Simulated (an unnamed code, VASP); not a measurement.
## Two plane-wave programs on BN

INCAR

```
SYSTEM = BN
PREC = Accurate
ENCUT = 520
EDIFF = 1E-6
ISMEAR = 0
SIGMA = 0.05
LREAL = .FALSE.
LASPH = .TRUE.
NELM = 60
ALGO = Normal
ISIF = 2
LWAVE = .FALSE.
LCHARG = .FALSE.
GGA = PE
NBANDS = 36
```

File KPOINTS:

```
regular mesh
0
G
  10 10 2
  0 0 0
```

The input POSCAR:

```
BN
1.0
   -2.5545800960      0.0000000000      0.0000000000
   -1.2772900480     -2.2123312592      0.0000000000
   -1.0218320384      0.0000000000     12.6735436055
B N
6 6
Direct
    0.6416992194      0.6666666667      0.0624186182
    0.5083658860      0.6666666667      0.3957519516
    0.3750325527      0.6666666667      0.7290852849
   -0.0249674473      0.3333333333      0.8957519516
    0.2416992194      0.3333333333      0.2290852849
    0.1083658860      0.3333333333      0.5624186182
    0.2916474473      0.6666666667      0.9375480484
    0.5583141140      0.6666666667      0.2708813818
    0.4249807806      0.6666666667      0.6042147151
    0.0249807806      0.3333333333      0.7708813818
    0.2916474473      0.3333333333      0.1042147151
    0.1583141140      0.3333333333      0.4375480484
```

Input for the unnamed code:

```yaml
crystal:
  lattice:
    - [-2.554580096, 0.0, 0.0]
    - [-1.277290048, -2.2123312592, 0.0]
    - [-1.0218320384, 0.0, 12.6735436055]
  atoms:
    - { symbol: B, position: [0.6416992194, 0.6666666667, 0.0624186182] }
    - { symbol: B, position: [0.508365886, 0.6666666667, 0.3957519516] }
    - { symbol: B, position: [0.3750325527, 0.6666666667, 0.7290852849] }
    - { symbol: B, position: [-0.0249674473, 0.3333333333, 0.8957519516] }
    - { symbol: B, position: [0.2416992194, 0.3333333333, 0.2290852849] }
    - { symbol: B, position: [0.108365886, 0.3333333333, 0.5624186182] }
    - { symbol: "N", position: [0.2916474473, 0.6666666667, 0.9375480484] }
    - { symbol: "N", position: [0.558314114, 0.6666666667, 0.2708813818] }
    - { symbol: "N", position: [0.4249807806, 0.6666666667, 0.6042147151] }
    - { symbol: "N", position: [0.0249807806, 0.3333333333, 0.7708813818] }
    - { symbol: "N", position: [0.2916474473, 0.3333333333, 0.1042147151] }
    - { symbol: "N", position: [0.158314114, 0.3333333333, 0.4375480484] }
basis:
  ecutwfc: 420
kpoints:
  mp_grid: { grid: [10, 10, 2] }
hamiltonian:
  xc: pbe
scf:
  occupations: { method: gaussian, width: 0.05 }
output:
  forces: true
  stress: true
  eigenvalues: true
```

Alike in both runs: task single point; functional PBE; k mesh 10 × 10 × 2; occupations gaussian, width 0.05 eV; no spin polarisation.

|  | VASP | unnamed code |
| --- | --- | --- |
| version | VASP 6.6.1 | unnamed code |
| potentials or method | VASP PAW PBE potentials, release 64 (B, N) | scalar-relativistic, plane waves, PAW |
| plane-wave cutoff (eV) | 520 | 420 |
| valence electrons in the cell | 48 | 48 |

```csv
,VASP,unnamed code,unnamed code less VASP
gap on the k mesh at the Fermi level (eV),2.88,2.89,+0.005
least direct gap on the mesh (eV),3.99,4.00,+0.008
pressure (GPa),1.1,0.9,-0.22
"traceless stress, the component that is largest in VASP (GPa)",11.62,11.61,-0.007
rms of the force components (eV/Å),0.726,0.727,+0.0011
```

Atom by atom the forces differ by 0.003 eV/Å (rms over components).

Cost of the runs:

|  | unnamed code | VASP |
| --- | --- | --- |
| wall time | 12 s | not given |
| run on | 2 threads | 1 core |
| processor | Intel Xeon Platinum 8259CL (Skylake/Cascade Lake) | Intel Xeon Platinum 8488C (Sapphire Rapids) |
| launch command | `dft run input.yaml --threads 2 --pin off --max-ram 5120MiB --backend cpu --events-out ev --progress --plain --runs-dir out` | `mpirun -np 1 vasp_std > vasp.out` |

Each time is that of a single run on a shared host, so it is rough. A time includes anything else that the run computed. The unnamed code was a development build.
